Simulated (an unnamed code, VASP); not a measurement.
# SnSe2: VASP beside the unnamed code

```
Sn Se
1.0
     3.81100    0.00000    0.00000
    -1.90550    3.30042    0.00000
     0.00000    0.00000    6.13600
Sn Se
1 2
Direct
  0.00000 0.00000 0.00000
  0.66667 0.33333 0.75100
  0.33333 0.66667 0.24900
```

Alike in both runs: task relaxation of cell and atoms; functional r2SCAN; dispersion D3(BJ); k mesh 8 × 8 × 5; occupations fermi-dirac, width 0.05 eV; no spin polarisation.

```csv
,VASP,unnamed code
version,VASP 6.6.1,unnamed code
potentials or method,"VASP PAW PBE potentials, release 64 (Sn_d, Se)",unnamed-code PAW
plane-wave cutoff (eV),600,500
valence electrons in the cell,26,46
```

|  | VASP | unnamed code | unnamed code less VASP |
| --- | --- | --- | --- |
| relaxed volume (Å³/atom) | 26.37 | 26.29 | -0.079 |
| relaxed length of the cell vector where the two differ most in proportion (Å) | 6.238 | 6.223 | -0.0147 |

VASP's potentials were made for PBE, not for r2SCAN. VASP's potentials hold 26 valence electrons a cell and the unnamed code's 46, so a difference there can come from the potentials and not from the codes.

Noted on the unnamed code's run: odd divisions of the mesh miss points on the zone boundary, where band edges often lie, so the gap on the mesh can be too wide; the plane-wave basis is chosen anew once the cell has moved, so the energies of steps on either side of that aren't comparable.

Time and hardware:

|  | VASP | unnamed code |
| --- | --- | --- |
| wall time | not given | 15 s |
| run on | 1 core | 2 threads |
| processor | Intel Xeon 6975P-C (Granite Rapids) | Intel Xeon Platinum 8581C (Emerald Rapids) |
| launch command | `mpirun -np 1 vasp_std > vasp.out` | `dft run input.yaml --threads 2 --pin off --max-ram 5120MiB --backend cpu --events-out ev --progress --plain --runs-dir out` |

Each time is that of a single run on a shared host, so it is rough. The unnamed code's time covers its whole relaxation, of 6 steps. The unnamed code was a development build.
